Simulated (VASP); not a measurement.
The system is Zr.

```
CELL_PARAMETERS angstrom
-2.79833 2.79833 1.53908
2.79833 -2.79833 1.53908
2.79833 2.79833 -1.53908
ATOMIC_POSITIONS crystal
Zr 0.62500 0.87500 0.75000
Zr 0.37500 0.12500 0.25000
```

* Program: VASP 6.6.1
* Task: relaxation of cell and atoms
* Functional: PBE
* Potentials or basis: VASP PAW PBE potentials, release 64 (Zr_sv)
* Cutoff: 500 eV
* k mesh: 14 × 14 × 14
* Occupations: fermi-dirac, width 0.1 eV
* Spin: no spin polarisation

At the start: pressure -1.5 GPa; volume 24.10 Å³/atom.

How do energy, volume and symmetry change on relaxing?

Over 5 steps the energy falls by 2.4 meV/atom and the volume is 23.62 Å³/atom (-2.0 %); space group I4_1/amd (No. 141, to 0.1 Å) before and after.

The path:
| step | energy change (eV) | largest force (eV/Å) | pressure (GPa) | volume (Å³) |
| --- | --- | --- | --- | --- |
| 1 | 0.0000 | 0.0000 | -1.53 | 48.21 |
| 2 | -0.0026 | 0.0000 | 1.08 | 46.62 |
| 3 | -0.0047 | 0.0000 | 0.00 | 47.25 |
| 4 | -0.0047 | 0.0000 | 0.00 | 47.25 |
| 5 | -0.0047 | 0.0000 | 0.00 | 47.24 |

Final structure:
```
Zr
1.0
    -2.77706    2.77706    1.53149
     2.77706   -2.77706    1.53149
     2.77706    2.77706   -1.53149
Zr
2
Cartesian
  2.7771 1.3885 1.1486
  0.0000 1.3885 0.3829
```

The PBE cell relaxation behind this (2 atoms in its input) took 6.4 min of wall time on one MPI rank of AMD EPYC 9R45 (Zen 5). Command: `mpirun -np 1 vasp_std > vasp.out`. The host was shared, so the time is rough.
